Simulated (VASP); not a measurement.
# Bi (Pm-3m) in VASP: further runs

Runs on Bi. Level: PBE. Tasks: single point.

Program: VASP 6.6.1. These are calculated values, not measurements. Logs are shortened: lines on timing, memory, paths and dates and some standing lists are left out, and cuts for length are marked.

### 1 The cell of the first run

The structure is cubic, space group Pm-3m (No. 221). Conventional cell: a = 3.310 Å, b = 3.310 Å, c = 3.310 Å, α = 90.00°, β = 90.00°, γ = 90.00°. Within 4.4 Å of Bi (site symmetry m-3m) lie 6 Bi at 3.31 Å.

This isn't the form of Bi at room conditions, which is rhombohedral.

### 2 Single point, PBE, non-collinear spin, zero start, spin-orbit coupling

INCAR

```
PREC = Accurate ; ENCUT = 520
EDIFF = 1E-7 ; ISMEAR = -1
SIGMA = 0.05 ; LREAL = F
LASPH = T ; NELM = 150
ALGO = Normal ; ISIF = 2
LWAVE = F ; LCHARG = F
LNONCOLLINEAR = T ; MAGMOM = 0 0 0
LORBIT = 11 ; LSORBIT = T
GGA_COMPAT = F ; LORBMOM = T
GGA = PE ; NBANDS = 26
```

KPOINTS

```
regular mesh
0
Gamma
  13 13 13
```

POSCAR

```
Bi
1.0
    3.3103120347      0.0000000000      0.0000000000
    0.0000000000      3.3103120347      0.0000000000
    0.0000000000      0.0000000000      3.3103120347
Bi
1
Direct
    0.0000000000      0.0000000000      0.0000000000
```

Potentials or basis: VASP PAW PBE potentials, release 64 (Bi_d).

Started as:

```
$ cat potpaw_PBE.64/Bi_d/POTCAR > POTCAR
$ mpirun -np 1 vasp_ncl > vasp.out
```

OUTCAR:

```text
PREC = Accurate
   ENCUT = 520
   EDIFF = 1E-7
   ISMEAR = -1
   LREAL = F
   LASPH = T
   NELM = 150
   ISIF = 2
   LNONCOLLINEAR = T
   LORBIT = 11
   LSORBIT = T
   GGA = PE

 ion  position               nearest neighbor table
   1  0.000  0.000  0.000-

  LATTYP: Found a simple cubic cell.
 ALAT       =     3.3103120347

  Lattice vectors:

 A1 = (   3.3103120347,   0.0000000000,   0.0000000000)
 A2 = (   0.0000000000,   3.3103120347,   0.0000000000)
 A3 = (   0.0000000000,   0.0000000000,   3.3103120347)

Analysis of symmetry for initial positions (statically):
=====================================================================
 Subroutine PRICEL returns:
 Original cell was already a primitive cell.

 Routine SETGRP: Setting up the symmetry group for a
 simple cubic supercell.

 Subroutine GETGRP returns: Found 48 space group operations
 (whereof 48 operations were pure point group operations)
 out of a pool of 48 trial point group operations.

The static configuration has the point symmetry O_h .

Analysis of symmetry for dynamics (positions and initial velocities):
=====================================================================
 Subroutine PRICEL returns:
 Original cell was already a primitive cell.

 Routine SETGRP: Setting up the symmetry group for a
 simple cubic supercell.

 Subroutine GETGRP returns: Found 48 space group operations
 (whereof 48 operations were pure point group operations)
 out of a pool of 48 trial point group operations.

The dynamic configuration has the point symmetry O_h .

Analysis of structural, dynamic, and magnetic symmetry:
=====================================================================
 Subroutine PRICEL returns:
 Original cell was already a primitive cell.

 Routine SETGRP: Setting up the symmetry group for a
 simple cubic supercell.

 Subroutine GETGRP returns: Found 48 space group operations
 (whereof 48 operations were pure point group operations)
 out of a pool of 48 trial point group operations.

The overall configuration has the point symmetry O_h .

 Subroutine INISYM returns: Found 48 space group operations
 (whereof 48 operations are pure point group operations),
 and found     1 'primitive' translations

----------------------------------------------------------------------------------------

                                     Primitive cell

  volume of cell :      36.2749

  direct lattice vectors                    reciprocal lattice vectors
     3.310312035  0.000000000  0.000000000     0.302086326  0.000000000  0.000000000
     0.000000000  3.310312035  0.000000000     0.000000000  0.302086326  0.000000000
     0.000000000  0.000000000  3.310312035     0.000000000  0.000000000  0.302086326

  length of vectors
     3.310312035  3.310312035  3.310312035     0.302086326  0.302086326  0.302086326

  position of ions in fractional coordinates (direct lattice)
     0.000000000  0.000000000  0.000000000

  ion indices of the primitive-cell ions
   primitive index   ion index
                 1           1

----------------------------------------------------------------------------------------

 KPOINTS: regular mesh

Automatic generation of k-mesh.
 Grid dimensions read from file:
 generate k-points for:   13   13   13

 Generating k-lattice:

  Cartesian coordinates                     Fractional coordinates (reciprocal lattice)
     0.023237410  0.000000000  0.000000000     0.076923077  0.000000000  0.000000000
     0.000000000  0.023237410  0.000000000     0.000000000  0.076923077  0.000000000
     0.000000000  0.000000000  0.023237410     0.000000000  0.000000000  0.076923077

  Length of vectors
     0.023237410  0.023237410  0.023237410

  Shift w.r.t. Gamma in fractional coordinates (k-lattice)
     0.000000000  0.000000000  0.000000000

 Subroutine IBZKPT returns following result:
 ===========================================

 Found     84 irreducible k-points:

 Following reciprocal coordinates:
            Coordinates               Weight
  0.000000  0.000000  0.000000      1.000000
  0.076923  0.000000  0.000000      6.000000
  0.153846  0.000000  0.000000      6.000000
  0.230769  0.000000  0.000000      6.000000
  0.307692  0.000000  0.000000      6.000000
  0.384615  0.000000  0.000000      6.000000
[... 16 lines left out ...]
  0.307692  0.307692  0.000000     12.000000
  0.384615  0.307692  0.000000     24.000000
 [... further k-points ...]
   k-points           NKPTS =     84   k-points in BZ     NKDIM =     84   number of bands    NBANDS=     26
   number of dos      NEDOS =    301   number of ions     NIONS =      1
   total plane-waves  NPLWV =  21952
   dimension x,y,z NGX =    28 NGY =   28 NGZ =   28
   dimension x,y,z NGXF=    56 NGYF=   56 NGZF=   56
   ions per type =               1
   NGX,Y,Z   is equivalent  to a cutoff of  14.06, 14.06, 14.06 a.u.
   NGXF,Y,Z  is equivalent  to a cutoff of  28.12, 28.12, 28.12 a.u.
 SYSTEM =  unknown system
   PREC   = accura    normal or accurate (medium, high low for compatibility)
   ISTART =      0    job   : 0-new  1-cont  2-samecut
   ICHARG =      2    charge: 1-file 2-atom 10-const
   ISPIN  =      1    spin polarized calculation?
   LNONCOLLINEAR =      T non collinear calculations
   LSORBIT =      T    spin-orbit coupling
   LASPH  =      T    aspherical Exc in radial PAW
   ENCUT  =  520.0 eV  38.22 Ry    6.18 a.u.   6.15  6.15  6.15*2*pi/ulx,y,z
   NELM   =    150;   NELMIN=  2; NELMDL= -5     # of ELM steps
   EDIFF  = 0.1E-06   stopping-criterion for ELM
   LREAL  =      F    real-space projection
   EDIFFG = 0.1E-05   stopping-criterion for IOM
   NSW    =      0    number of steps for IOM
   IBRION =     -1    ionic relax: 0-MD 1-quasi-New 2-CG
   NFREE  =      0    steps in history (QN), initial steepest desc. (CG)
   ISIF   =      2    stress and relaxation
   ISYM   =      2    0-nonsym 1-usesym 2-fastsym
   POTIM  = 0.5000    time-step for ionic-motion
   TEBEG  =    0.0;   TEEND  =   0.0 temperature during run
   PSTRESS=    0.0 pullay stress
   NELECT =      15.0000    total number of electrons
   NUPDOWN=      -1.0000    fix difference up-down
   EMIN   =  10.00;   EMAX   =-10.00  energy-range for DOS
   EFERMI =   0.00;   METHOD = LEGACY
   ISMEAR =    -1;   SIGMA  =   0.05  broadening in eV -4-tet -1-fermi 0-gaus
   EFERMI_NEDOS =   21; number of points for ismear=-14 and -15
   IALGO  =     38    algorithm
   IMIX   =      4    mixing-type and parameters
     AMIX     =   0.40;   BMIX     =  1.00
     AMIX_MAG =   1.60;   BMIX_MAG =  1.00
  volume/ion in A,a.u.               =      36.27       244.80
  Fermi-wavevector in a.u.,A,eV,Ry     =   1.219653  2.304810 20.239396  1.487554
  Thomas-Fermi vector in A             =   2.354898
   LORBIT       =     11    0 simple, 1 ext, 2 COOP (PROOUT), +10 PAW based schemes
   GGA     = PE    functional components
   LHFCALC =     F    Hartree Fock is set to
   AEXX    =    0.0000 exact exchange contribution
   IVDW    =     0    specifies the selected vdW correction
   LEPSILON=     F    determine dielectric tensor
   LRPA    =     F    only Hartree local field effects (RPA)
  energy-cutoff  :      520.00
  volume of cell :       36.27
 maximum number of plane-waves:      1982
 NGX is ok and might be reduce to    28

 number of electron      15.0000000 magnetization       0.0000000      0.0000000      0.0000000

 number of electron      15.0000004 magnetization       0.0000000      0.0000000     -0.0000000

 number of electron      15.0000004 magnetization      -0.0000000     -0.0000000      0.0000000

 Free energy of the ion-electron system (eV)
  ---------------------------------------------------
  ext. energy  EPLUGINS =         0.00000000
  ---------------------------------------------------
  free energy    TOTEN  =        -4.65584546 eV

  energy without entropy =       -4.64972459  energy(sigma->0) =       -4.65278502

 E-fermi :   5.9576     XC(G=0):  -9.3963

 val. band max:        5.9484173273   @ k =   0.1538   0.0769   0.0000
 cond. band min:       5.9604827794   @ k =   0.1538   0.0769   0.0769
 fundamental gap:      0.0120654521
 Fermi energy:         5.9576452713

 k-point     1 :       0.0000    0.0000    0.0000
  band No.  band energies     occupation
      1     -18.3294      1.00000
      2     -18.3294      1.00000
      3     -18.3294      1.00000
      4     -18.3294      1.00000
      5     -15.4210      1.00000
      6     -15.4210      1.00000
[... 18 lines left out ...]
     25      22.7330      0.00000
     26      22.7339      0.00000

 k-point     2 :       0.0769    0.0000    0.0000
  band No.  band energies     occupation
      1     -18.3297      1.00000
      2     -18.3297      1.00000
      3     -18.3263      1.00000
      4     -18.3263      1.00000
      5     -15.4212      1.00000
      6     -15.4212      1.00000
[... 18 lines left out ...]
     25      22.1695      0.00000
     26      22.3049      0.00000

 k-point     3 :       0.1538    0.0000    0.0000
  band No.  band energies     occupation
      1     -18.3305      1.00000
      2     -18.3305      1.00000
      3     -18.3178      1.00000
      4     -18.3178      1.00000
      5     -15.4217      1.00000
      6     -15.4217      1.00000
[... 572 lines left out ...]
 k-point    23 :       0.3077    0.3077    0.0000
  band No.  band energies     occupation
      1     -18.3179      1.00000
      2     -18.3179      1.00000
      3     -18.2821      1.00000
      4     -18.2821      1.00000
      5     -15.3872      1.00000
      6     -15.3872      1.00000
[... 18 lines left out ...]
     25      19.8943      0.00000
     26      19.8957      0.00000

 k-point    24 :       0.3846    0.3077    0.0000
  band No.  band energies     occupation
      1     -18.3170      1.00000
      2     -18.3170      1.00000
      3     -18.2761      1.00000
      4     -18.2761      1.00000
      5     -15.3843      1.00000
      6     -15.3843      1.00000
[... 18 lines left out ...]
     25      19.3155      0.00000
     26      19.3155      0.00000

 [... further k-points ...]

------------------------ aborting loop because EDIFF is reached ----------------------------------------

  FORCE on cell =-STRESS in cart. coord.  units (eV):
  Direction    XX          YY          ZZ          XY          YZ          ZX
  --------------------------------------------------------------------------------------
  -------------------------------------------------------------------------------------
  Total       -0.0631342     -0.0631342     -0.0631342      0.0000000      0.0000000      0.0000000
  in kB       -2.7884844     -2.7884844     -2.7884844      0.0000000      0.0000000      0.0000000
  external PRESSURE =      -2.7884844 kB  Pullay stress =       0.0000000 kB

 VOLUME and BASIS-vectors are now :
 -----------------------------------------------------------------------------
  energy-cutoff  :      520.00
  volume of cell :       36.27
      direct lattice vectors                 reciprocal lattice vectors
     3.310312035  0.000000000  0.000000000     0.302086326  0.000000000  0.000000000
     0.000000000  3.310312035  0.000000000     0.000000000  0.302086326  0.000000000
     0.000000000  0.000000000  3.310312035     0.000000000  0.000000000  0.302086326

 POSITION                                       TOTAL-FORCE (eV/Angst)
 -----------------------------------------------------------------------------------
      0.00000      0.00000      0.00000         0.000000      0.000000      0.000000
 -----------------------------------------------------------------------------------
    total drift:                               -0.000000     -0.000000     -0.000000

  FREE ENERGIE OF THE ION-ELECTRON SYSTEM (eV)
  ---------------------------------------------------
  free  energy   TOTEN  =        -4.6558454608 eV

  energy  without entropy=       -4.6497245883  energy(sigma->0) =       -4.65278502

 orbital moment (x)

 # of ion     p       d       tot
 ----------------------------------------
  1         0.000   0.000   0.000
 ----------------------------------------
            0.000   0.000   0.000

 orbital moment (y)

 # of ion     p       d       tot
 ----------------------------------------
  1         0.000  -0.000  -0.000
 ----------------------------------------
            0.000  -0.000  -0.000

 orbital moment (z)

 # of ion     p       d       tot
 ----------------------------------------
  1         0.000   0.000   0.000
 ----------------------------------------
            0.000   0.000   0.000

 Spin-Orbit-Coupling matrix elements

 Ion:    1  E_soc:     -1.7231598
 l=   1
     0.0000000    -0.2219261    -0.2219261
    -0.2219261     0.0000000    -0.2219261
    -0.2219261    -0.2219261     0.0000000
 l=   2
     0.0000000    -0.0131924     0.0000000    -0.0131924    -0.0520748
    -0.0131924     0.0000000    -0.0390561    -0.0131924    -0.0130187
     0.0000000    -0.0390561     0.0000000    -0.0390561     0.0000000
    -0.0131924    -0.0131924    -0.0390561     0.0000000    -0.0130187
    -0.0520748    -0.0130187     0.0000000    -0.0130187     0.0000000
 l=   3
     0.0000000     0.0000000     0.0000000     0.0000000     0.0000000     0.0000000     0.0000000
     0.0000000     0.0000000     0.0000000     0.0000000     0.0000000     0.0000000     0.0000000
     0.0000000     0.0000000     0.0000000     0.0000000     0.0000000     0.0000000     0.0000000
     0.0000000     0.0000000     0.0000000     0.0000000     0.0000000     0.0000000     0.0000000
     0.0000000     0.0000000     0.0000000     0.0000000     0.0000000     0.0000000     0.0000000
     0.0000000     0.0000000     0.0000000     0.0000000     0.0000000     0.0000000     0.0000000
     0.0000000     0.0000000     0.0000000     0.0000000     0.0000000     0.0000000     0.0000000

 total charge

# of ion       s       p       d       tot
------------------------------------------
    1        1.531   1.316   9.910  12.757

 magnetization (x)

# of ion       s       p       d       tot
------------------------------------------
    1        0.000   0.000   0.000   0.000

 magnetization (y)

# of ion       s       p       d       tot
------------------------------------------
    1        0.000  -0.000   0.000  -0.000

 magnetization (z)

# of ion       s       p       d       tot
------------------------------------------
    1        0.000   0.000   0.000   0.000
```

It took 2 min on 1 thread of Intel Xeon Platinum 8259CL at 2.50GHz (Skylake/Cascade Lake), shared host; peak memory 0.3 GiB.

Results:

```
Free energy                                           : -4.6558 eV
Pressure                                              : -0.3 GPa
Net moment                                            : 0.00 μB per cell
Valence electrons inside the program's atomic spheres : Bi 12.76
```

Moments on the atoms (μB; x, y, z):
```
Bi  0.00 0.00 0.00
```

### 3 Single point, PBE, non-collinear spin, zero start, spin-orbit coupling

INCAR

```
SYSTEM = Bi
  PREC = Accurate
  ENCUT = 520
  EDIFF = 1E-6
  ISMEAR = -1
  SIGMA = 0.05
  LREAL = .FALSE.
  LASPH = .TRUE.
  NELM = 150
  ALGO = Normal
  ISIF = 2
  LWAVE = .FALSE.
  LCHARG = .FALSE.
  MAGMOM = 0 0 0
  LORBIT = 11
  LSORBIT = .TRUE.
  GGA_COMPAT = .FALSE.
  LORBMOM = .TRUE.
  GGA = PE
  NBANDS = 26
```

KPOINTS

```
Automatic mesh
0
G
  13 13 13
  0 0 0
```

POSCAR

```
Bi
1.0
    3.3103120348      0.0000000000      0.0000000000
    0.0000000000      3.3103120348      0.0000000000
    0.0000000000      0.0000000000      3.3103120348
Bi
1
Direct
    0.0000000000      0.0000000000      0.0000000000
```

Potentials or basis: VASP PAW PBE potentials, release 64 (Bi_d).

Started as:

```
$ cat potpaw_PBE.64/Bi_d/POTCAR > POTCAR
$ mpirun -np 1 vasp_ncl > vasp.out
```

Wall time 1.7 min (1 thread of Intel Xeon Platinum 8259CL at 2.50GHz (Skylake/Cascade Lake), shared host); peak memory 0.3 GiB.

Results (log left out):

```yaml
Free_energy: -4.6558 eV
Pressure: -0.3 GPa
Net_moment: 0.00 μB per cell
Valence_electrons_inside_the_program's_atomic_spheres: Bi 12.76
```

Moments on the atoms (μB; x, y, z):
```
Bi  0.00 0.00 0.00
```
